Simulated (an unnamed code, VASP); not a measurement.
**One calculation of HC6, two programs**

```xyz
14
Lattice="4.9327 0.0000 0.0000 0.0000 8.5223 0.0000 0.0000 0.0000 22.9416" Properties=species:S:1:pos:R:3 pbc="T T T"
C     0.0000    0.0000    4.0000
C     2.4663    0.0000    4.0000
C     1.2332    0.0000    4.7120
C     3.6995    0.0000    4.7120
C     1.2332    0.0000    6.1359
C     3.6995    0.0000    6.1359
C     0.0000    0.0000    6.8300
C     2.4663    0.0000    6.8300
C     0.0000    0.0000    8.3191
C     2.4663    0.0000    8.3191
C     1.2332    0.0000    8.9416
C     3.6995    0.0000    8.9416
H     0.2916    8.5223   10.6716
H     0.9416    8.5223   10.6716
```

Alike in both runs: task single point; functional PBE; k mesh 6 × 3 × 1; occupations gaussian, width 0.1 eV; no spin polarisation.

```csv
,VASP,unnamed code
version,VASP 6.6.1,unnamed code
potentials or method,"VASP PAW PBE potentials, release 64 (C, H)","scalar-relativistic, plane waves, PAW"
plane-wave cutoff (eV),520,420
valence electrons in the cell,50,50
```

|  | VASP | unnamed code | unnamed code less VASP |
| --- | --- | --- | --- |
| gap on the k mesh at the Fermi level (eV) | 0.06 | 0.05 | -0.001 |
| least direct gap on the mesh (eV) | 0.06 | 0.05 | -0.001 |
| rms of the force components (eV/Å) | 1.676 | 1.672 | -0.0039 |

Atom by atom the forces differ by 0.016 eV/Å (rms over components).

Time and hardware:

- unnamed code: 39 s of wall time on 1 thread of an Arm Neoverse V2, started by `dft run input.yaml --threads 1 --pin off --max-ram 3072MiB --backend cpu --events-out ev --progress --plain --runs-dir out`.

Each run was timed once on a host shared with other jobs, which can slow it. A time includes anything else that the run computed. The unnamed code was a development build.
